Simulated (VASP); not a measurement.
# AlCo: single point with PBEsol+D3(BJ)

AlCo:

```xyz
2
Lattice="2.8239 -0.0071 0.0041 -0.0071 2.8132 0.0641 0.0041 0.0641 2.8227" Properties=species:S:1:pos:R:3 pbc="T T T"
Co    1.4104    1.4351    1.4454
Al    0.0000    0.0000    0.0000
```

- Program: VASP 6.6.1
- Task: single point
- Functional: PBEsol
- Dispersion: D3(BJ)
- Potentials or basis: VASP PAW PBE potentials, release 64 (Co, Al)
- Cutoff: 520 eV
- k mesh: 9 × 9 × 9
- Occupations: fermi-dirac, width 0.02 eV
- Spin: collinear spin, ferromagnetic start
- Starting moments: [2.0, 0.0] μB
- Dipole correction: no
- Further INCAR settings: ALGO = Fast; EDIFF = 1e-06; NBANDS = 17

```json
{
 "Pressure": "-4.9 GPa",
 "Band gap on the k mesh": "zero (filled and empty bands overlap)",
 "Net moment": "0.00 μB per cell",
 "Valence electrons inside the program's atomic spheres": "Co 8.52; Al 0.84",
 "Dispersion energy per atom": "-0.415 eV"
}
```

Stress tensor (GPa, compression positive):
```
-5.10  0.86 -0.57
 0.86 -4.42 -7.16
-0.57 -7.16 -5.15
```

Levels at points of the mesh, in eV from the Fermi level:
Spin up:
```csv
k point,band 4,band 5,band 6,band 7,band 8,band 9
"(0.00, 0.00, 0.00)",-0.90,-0.83,-0.76,6.06,6.10,6.35
```
Spin down:
| k point | band 4 | band 5 | band 6 | band 7 | band 8 | band 9 |
| --- | --- | --- | --- | --- | --- | --- |
| (0.00, 0.00, 0.00) | -0.90 | -0.83 | -0.76 | 6.06 | 6.10 | 6.35 |

Wall time 96 s on 1 thread of Intel(R) Xeon(R) 6975P-C (Granite Rapids), with other jobs on the host, peak memory 0.33 GiB.

Caveat: the cell stands under tension; the moments typed at the start vanished in this run; the PAW data sets were made with another functional, which shifts forces and pressure a little.
